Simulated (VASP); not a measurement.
# Cr (Pm-3m) in VASP: a series of runs

Runs on Cr. Level: PBEsol. Tasks: single point, relaxation of cell and atoms.

Program: VASP 6.6.1. These are calculated values, not measurements. Logs are shortened: lines on timing, memory, paths and dates and some standing lists are left out, and cuts for length are marked.

### 1 The cell of the first run

The structure is cubic, space group Pm-3m (No. 221). Conventional cell: a = 2.306 Å, b = 2.306 Å, c = 2.306 Å, α = 90.00°, β = 90.00°, γ = 90.00°. Cr (site symmetry m-3m) has 6 Cr at 2.31 Å within 3.0 Å.

### 2 Single point, PBEsol

Contents of INCAR:

```
SYSTEM = Cr
PREC = Accurate
ENCUT = 520
EDIFF = 1E-6
ISMEAR = 0
SIGMA = 0.1
LREAL = .FALSE.
LASPH = .TRUE.
NELM = 60
ALGO = Normal
ISIF = 2
LWAVE = .FALSE.
LCHARG = .FALSE.
GGA = PS
NBANDS = 12
```

Contents of KPOINTS:

```
Automatic mesh
0
G
  18 18 18
  0 0 0
```

Contents of POSCAR:

```
Cr
1.0
    2.3062558700      0.0000000000      0.0000000000
    0.0000000000      2.3062558700      0.0000000000
    0.0000000000      0.0000000000      2.3062558700
Cr
1
Direct
    0.0000000000      0.0000000000      0.0000000000
```

Potentials or basis: VASP PAW PBE potentials, release 64 (Cr_pv).

Launch:

```console
> cat potpaw_PBE.64/Cr_pv/POTCAR > POTCAR
> mpirun -np 1 vasp_std > vasp.out
```

OUTCAR:

```text
SYSTEM = Cr
   PREC = Accurate
   ENCUT = 520
   EDIFF = 1E-6
   ISMEAR = 0
   LREAL = .FALSE.
   LASPH = .TRUE.
   NELM = 60
   ISIF = 2
   GGA = PS

 ion  position               nearest neighbor table
   1  0.000  0.000  0.000-

  LATTYP: Found a simple cubic cell.
 ALAT       =     2.3062558700

  Lattice vectors:

 A1 = (   2.3062558700,   0.0000000000,   0.0000000000)
 A2 = (   0.0000000000,   2.3062558700,   0.0000000000)
 A3 = (   0.0000000000,   0.0000000000,   2.3062558700)

Analysis of symmetry for initial positions (statically):
=====================================================================
 Subroutine PRICEL returns:
 Original cell was already a primitive cell.

 Routine SETGRP: Setting up the symmetry group for a
 simple cubic supercell.

 Subroutine GETGRP returns: Found 48 space group operations
 (whereof 48 operations were pure point group operations)
 out of a pool of 48 trial point group operations.

The static configuration has the point symmetry O_h .

Analysis of symmetry for dynamics (positions and initial velocities):
=====================================================================
 Subroutine PRICEL returns:
 Original cell was already a primitive cell.

 Routine SETGRP: Setting up the symmetry group for a
 simple cubic supercell.

 Subroutine GETGRP returns: Found 48 space group operations
 (whereof 48 operations were pure point group operations)
 out of a pool of 48 trial point group operations.

The dynamic configuration has the point symmetry O_h .

 Subroutine INISYM returns: Found 48 space group operations
 (whereof 48 operations are pure point group operations),
 and found     1 'primitive' translations

----------------------------------------------------------------------------------------

                                     Primitive cell

  volume of cell :      12.2666

  direct lattice vectors                    reciprocal lattice vectors
     2.306255870  0.000000000  0.000000000     0.433603232  0.000000000  0.000000000
     0.000000000  2.306255870  0.000000000     0.000000000  0.433603232  0.000000000
     0.000000000  0.000000000  2.306255870     0.000000000  0.000000000  0.433603232

  length of vectors
     2.306255870  2.306255870  2.306255870     0.433603232  0.433603232  0.433603232

  position of ions in fractional coordinates (direct lattice)
     0.000000000  0.000000000  0.000000000

  ion indices of the primitive-cell ions
   primitive index   ion index
                 1           1

----------------------------------------------------------------------------------------

 KPOINTS: Automatic mesh

Automatic generation of k-mesh.
 Grid dimensions read from file:
 generate k-points for:   18   18   18

 Generating k-lattice:

  Cartesian coordinates                     Fractional coordinates (reciprocal lattice)
     0.024089068  0.000000000  0.000000000     0.055555556  0.000000000  0.000000000
     0.000000000  0.024089068  0.000000000     0.000000000  0.055555556  0.000000000
     0.000000000  0.000000000  0.024089068     0.000000000  0.000000000  0.055555556

  Length of vectors
     0.024089068  0.024089068  0.024089068

  Shift w.r.t. Gamma in fractional coordinates (k-lattice)
     0.000000000  0.000000000  0.000000000

 Subroutine IBZKPT returns following result:
 ===========================================

 Found    220 irreducible k-points:

 Following reciprocal coordinates:
            Coordinates               Weight
  0.000000  0.000000  0.000000      1.000000
  0.055556  0.000000  0.000000      6.000000
  0.111111  0.000000  0.000000      6.000000
  0.166667  0.000000  0.000000      6.000000
  0.222222  0.000000  0.000000      6.000000
  0.277778  0.000000  0.000000      6.000000
[... 16 lines left out ...]
  0.277778  0.111111  0.000000     24.000000
  0.333333  0.111111  0.000000     24.000000
 [... further k-points ...]
   k-points           NKPTS =    220   k-points in BZ     NKDIM =    220   number of bands    NBANDS=     12
   number of dos      NEDOS =    301   number of ions     NIONS =      1
   total plane-waves  NPLWV =   5832
   dimension x,y,z NGX =    18 NGY =   18 NGZ =   18
   dimension x,y,z NGXF=    36 NGYF=   36 NGZF=   36
   ions per type =               1
   NGX,Y,Z   is equivalent  to a cutoff of  12.98, 12.98, 12.98 a.u.
   NGXF,Y,Z  is equivalent  to a cutoff of  25.95, 25.95, 25.95 a.u.
 SYSTEM =  Cr
   PREC   = accura    normal or accurate (medium, high low for compatibility)
   ISTART =      0    job   : 0-new  1-cont  2-samecut
   ICHARG =      2    charge: 1-file 2-atom 10-const
   ISPIN  =      1    spin polarized calculation?
   LNONCOLLINEAR =      F non collinear calculations
   LSORBIT =      F    spin-orbit coupling
   LASPH  =      T    aspherical Exc in radial PAW
   ENCUT  =  520.0 eV  38.22 Ry    6.18 a.u.   4.29  4.29  4.29*2*pi/ulx,y,z
   NELM   =     60;   NELMIN=  2; NELMDL= -5     # of ELM steps
   EDIFF  = 0.1E-05   stopping-criterion for ELM
   LREAL  =      F    real-space projection
   EDIFFG = 0.1E-04   stopping-criterion for IOM
   NSW    =      0    number of steps for IOM
   IBRION =     -1    ionic relax: 0-MD 1-quasi-New 2-CG
   NFREE  =      0    steps in history (QN), initial steepest desc. (CG)
   ISIF   =      2    stress and relaxation
   ISYM   =      2    0-nonsym 1-usesym 2-fastsym
   POTIM  = 0.5000    time-step for ionic-motion
   TEBEG  =    0.0;   TEEND  =   0.0 temperature during run
   PSTRESS=    0.0 pullay stress
   NELECT =      12.0000    total number of electrons
   NUPDOWN=      -1.0000    fix difference up-down
   EMIN   =  10.00;   EMAX   =-10.00  energy-range for DOS
   EFERMI =   0.00;   METHOD = LEGACY
   ISMEAR =     0;   SIGMA  =   0.10  broadening in eV -4-tet -1-fermi 0-gaus
   EFERMI_NEDOS =   21; number of points for ismear=-14 and -15
   IALGO  =     38    algorithm
   IMIX   =      4    mixing-type and parameters
     AMIX     =   0.40;   BMIX     =  1.00
     AMIX_MAG =   1.60;   BMIX_MAG =  1.00
  volume/ion in A,a.u.               =      12.27        82.78
  Fermi-wavevector in a.u.,A,eV,Ry     =   1.625154  3.071095 35.934678  2.641124
  Thomas-Fermi vector in A             =   2.718323
   LORBIT       =      0    0 simple, 1 ext, 2 COOP (PROOUT), +10 PAW based schemes
   GGA     = PS    functional components
   LHFCALC =     F    Hartree Fock is set to
   AEXX    =    0.0000 exact exchange contribution
   IVDW    =     0    specifies the selected vdW correction
   LEPSILON=     F    determine dielectric tensor
   LRPA    =     F    only Hartree local field effects (RPA)
 non-spin polarized calculation
 Gauss-broadening in eV      SIGMA  =   0.10
  energy-cutoff  :      520.00
  volume of cell :       12.27
 maximum number of plane-waves:       344
 NGX is ok and might be reduce to    18
   NGX =  9   NGY =  9   NGZ =  9

 number of electron      11.9999990 magnetization

 Free energy of the ion-electron system (eV)
  ---------------------------------------------------
  ext. energy  EPLUGINS =         0.00000000
  ---------------------------------------------------
  free energy    TOTEN  =        -9.18303492 eV

  energy without entropy =       -9.17473315  energy(sigma->0) =       -9.17888403

 E-fermi :  10.1027     XC(G=0): -13.3573

 val. band max:       10.1011790098   @ k =   0.3333   0.2778   0.1667
 cond. band min:      10.1088573391   @ k =   0.3889   0.2778   0.1111
 fundamental gap:      0.0076783293
 Fermi energy:        10.1026552261

 k-point     1 :       0.0000    0.0000    0.0000
  band No.  band energies     occupation
      1     -32.2466      2.00000
      2     -32.2466      2.00000
      3     -32.2466      2.00000
      4       2.5424      2.00000
      5       6.7274      2.00000
      6       6.7274      2.00000
      7      12.6728      0.00000
      8      12.6728      0.00000
      9      12.6728      0.00000
     10      17.6217      0.00000
     11      30.1560      0.00000
     12      30.1560      0.00000

 k-point     2 :       0.0556    0.0000    0.0000
  band No.  band energies     occupation
      1     -32.2840      2.00000
      2     -32.2434      2.00000
      3     -32.2434      2.00000
      4       2.6453      2.00000
      5       6.7501      2.00000
      6       6.8045      2.00000
      7      12.5989      0.00000
      8      12.5990      0.00000
      9      12.6784      0.00000
     10      17.6217      0.00000
     11      29.2045      0.00000
     12      30.3128      0.00000

 k-point     3 :       0.1111    0.0000    0.0000
  band No.  band energies     occupation
      1     -32.3909      2.00000
      2     -32.2343      2.00000
      3     -32.2343      2.00000
      4       2.9456      2.00000
      5       6.8161      2.00000
      6       7.0304      2.00000
      7      12.3912      0.00000
      8      12.3912      0.00000
      9      12.6947      0.00000
     10      17.6216      0.00000
     11      27.3024      0.00000
     12      30.7702      0.00000

 k-point     4 :       0.1667    0.0000    0.0000
  band No.  band energies     occupation
      1     -32.5527      2.00000
      2     -32.2203      2.00000
      3     -32.2203      2.00000
      4       3.4192      2.00000
      5       6.9188      2.00000
      6       7.3877      2.00000
      7      12.0856      0.00000
      8      12.0856      0.00000
      9      12.7197      0.00000
     10      17.6216      0.00000
     11      25.2454      0.00000
     12      31.4938      0.00000

 k-point     5 :       0.2222    0.0000    0.0000
  band No.  band energies     occupation
      1     -32.7483      2.00000
      2     -32.2029      2.00000
      3     -32.2029      2.00000
      4       4.0300      2.00000
      5       7.0475      2.00000
      6       7.8426      2.00000
      7      11.7292      0.00000
      8      11.7292      0.00000
      9      12.7504      0.00000
     10      17.6215      0.00000
     11      23.2731      0.00000
     12      32.4393      0.00000
[... 228 lines left out ...]
      1     -32.5389      2.00000
      2     -32.3613      2.00000
      3     -32.2081      2.00000
      4       3.7956      2.00000
      5       7.1390      2.00000
      6       7.5620      2.00000
      7      11.7893      0.00000
      8      12.1055      0.00000
      9      12.4621      0.00000
     10      17.6216      0.00000
     11      25.6355      0.00000
     12      28.3109      0.00000

 k-point    22 :       0.2222    0.1111    0.0000
  band No.  band energies     occupation
      1     -32.7327      2.00000
      2     -32.3428      2.00000
      3     -32.1909      2.00000
      4       4.3809      2.00000
      5       7.2761      2.00000
      6       7.9991      2.00000
      7      11.4563      0.00000
      8      11.7600      0.00000
      9      12.4947      0.00000
     10      17.6216      0.00000
     11      23.6468      0.00000
     12      28.9288      0.00000

 k-point    23 :       0.2778    0.1111    0.0000
  band No.  band energies     occupation
      1     -32.9357      2.00000
      2     -32.3229      2.00000
      3     -32.1726      2.00000
      4       5.0489      2.00000
      5       7.4210      2.00000
      6       8.4372      2.00000
      7      11.1938      0.00000
      8      11.4079      0.00000
      9      12.5324      0.00000
     10      17.6215      0.00000
     11      21.8231      0.00000
     12      29.5800      0.00000

 k-point    24 :       0.3333    0.1111    0.0000
  band No.  band energies     occupation
      1     -33.1235      2.00000
      2     -32.3042      2.00000
      3     -32.1554      2.00000
      4       5.7499      2.00000
      5       7.5626      2.00000
      6       8.7153      2.00000
      7      11.0916      0.00000
      8      11.1291      0.00000
      9      12.5686      0.00000
     10      17.6212      0.00000
     11      20.2303      0.00000
     12      30.1540      0.00000

 [... further k-points ...]

------------------------ aborting loop because EDIFF is reached ----------------------------------------

  FORCE on cell =-STRESS in cart. coord.  units (eV):
  Direction    XX          YY          ZZ          XY          YZ          ZX
  --------------------------------------------------------------------------------------
  -------------------------------------------------------------------------------------
  Total        0.0000349      0.0000349      0.0000349     -0.0000000     -0.0000000     -0.0000000
  in kB        0.0045572      0.0045572      0.0045572     -0.0000000     -0.0000000     -0.0000000
  external PRESSURE =       0.0045572 kB  Pullay stress =       0.0000000 kB

 VOLUME and BASIS-vectors are now :
 -----------------------------------------------------------------------------
  energy-cutoff  :      520.00
  volume of cell :       12.27
      direct lattice vectors                 reciprocal lattice vectors
     2.306255870  0.000000000  0.000000000     0.433603232  0.000000000  0.000000000
     0.000000000  2.306255870  0.000000000     0.000000000  0.433603232  0.000000000
     0.000000000  0.000000000  2.306255870     0.000000000  0.000000000  0.433603232

 POSITION                                       TOTAL-FORCE (eV/Angst)
 -----------------------------------------------------------------------------------
      0.00000      0.00000      0.00000         0.000000      0.000000      0.000000
 -----------------------------------------------------------------------------------
    total drift:                               -0.000000      0.000000      0.000000

  FREE ENERGIE OF THE ION-ELECTRON SYSTEM (eV)
  ---------------------------------------------------
  free  energy   TOTEN  =        -9.1830349179 eV

  energy  without entropy=       -9.1747331510  energy(sigma->0) =       -9.17888403
```

Wall time 22 s (1 thread of Intel Xeon Platinum 8375C at 2.90GHz (Ice Lake), shared host); peak memory 0.14 GiB.

What came out:

* Free energy: -9.1830 eV
* Pressure: 0.0 GPa
* Band gap on the k mesh: zero (band 6 reaches 11.14 eV, above the bottom of band 7 at 9.41 eV)

Levels at points of the mesh, in eV from the Fermi level:
```
           k point  band 4  band 5  band 6  band 7  band 8  band 9
(0.00, 0.00, 0.00)   -7.56   -3.38   -3.38    2.57    2.57    2.57
(0.50, 0.00, 0.00)   -3.21   -2.56   -0.72    0.48    0.48    2.76
(0.50, 0.50, 0.00)   -4.87   -1.76    0.93    0.93    3.97    6.39
(0.50, 0.50, 0.50)   -3.17   -3.17   -3.17    4.09    4.09    7.52
```

Caveat: the PAW data sets were made with another functional, which shifts forces and pressure a little; the run has no spin polarisation. Spin polarisation is off, so any magnetic state and its effect on volume and gap are missing.

### 3 Relaxation of cell and atoms, PBEsol

Contents of INCAR:

```
PREC     = Accurate       # precision mode
ENCUT    = 600            # plane-wave cutoff, eV
EDIFF    = 1E-6           # SCF threshold, eV
ISMEAR   = 0              # smearing method
SIGMA    = 0.1            # smearing width, eV
LREAL    = F              # projectors in reciprocal space
LASPH    = T              # aspherical terms in the spheres
NELM     = 80             # most SCF steps
ALGO     = Normal         # electronic algorithm
ISIF     = 3              # what is computed and relaxed
LWAVE    = F              # write WAVECAR
LCHARG   = F              # write CHGCAR
GGA      = PS             # functional
IBRION   = 2              # ionic algorithm
NSW      = 80             # ionic steps
EDIFFG   = -0.01          # ionic threshold
```

Contents of KPOINTS:

```
Automatic mesh
0
Gamma
  18 18 18
```

Contents of POSCAR:

```
Cr
1.0
    2.3056654014      0.0000000000      0.0000000000
    0.0000000000      2.3056654014      0.0000000000
    0.0000000000      0.0000000000      2.3056654014
Cr
1
Direct
    0.0000000000      0.0000000000      0.0000000000
```

Potentials or basis: VASP PAW PBE potentials, release 64 (Cr_pv).

Launch:

```console
> cat potpaw_PBE.64/Cr_pv/POTCAR > POTCAR
> mpirun -np 1 vasp_std > vasp.out
```

Run time: 18 s. Hardware: 1 thread of Intel Xeon Platinum 8375C at 2.90GHz (Ice Lake), shared host; peak memory 0.15 GiB.

Results (log left out):

- Free energy: -9.1830 eV
- Pressure after relaxing: 0.1 GPa
- Band gap on the k mesh: zero (band 6 reaches 11.15 eV, above the bottom of band 7 at 9.42 eV)

Final structure:
```xyz
1
Lattice="2.3057 0.0000 0.0000 0.0000 2.3057 0.0000 0.0000 0.0000 2.3057" Properties=species:S:1:pos:R:3 pbc="T T T"
Cr    0.0000    0.0000    0.0000
```

Levels at points of the mesh, in eV from the Fermi level:
| k point | band 3 | band 4 | band 5 | band 6 | band 7 | band 8 | band 9 | band 10 |
| --- | --- | --- | --- | --- | --- | --- | --- | --- |
| (0.00, 0.00, 0.00) | -42.35 | -7.56 | -3.38 | -3.38 | 2.57 | 2.57 | 2.57 | 7.52 |
| (0.50, 0.00, 0.00) | -42.24 | -3.21 | -2.57 | -0.72 | 0.48 | 0.48 | 2.76 | 7.51 |
| (0.50, 0.50, 0.00) | -42.14 | -4.88 | -1.76 | 0.93 | 0.93 | 3.98 | 6.40 | 6.40 |
| (0.50, 0.50, 0.50) | -43.19 | -3.17 | -3.17 | -3.17 | 4.09 | 4.09 | 7.52 | 11.19 |

Caveat: the relaxation stopped at its first step, so nothing moved; the PAW data sets were made with another functional, which shifts forces and pressure a little; the run has no spin polarisation. Spin polarisation is off, so any magnetic state and its effect on volume and gap are missing.
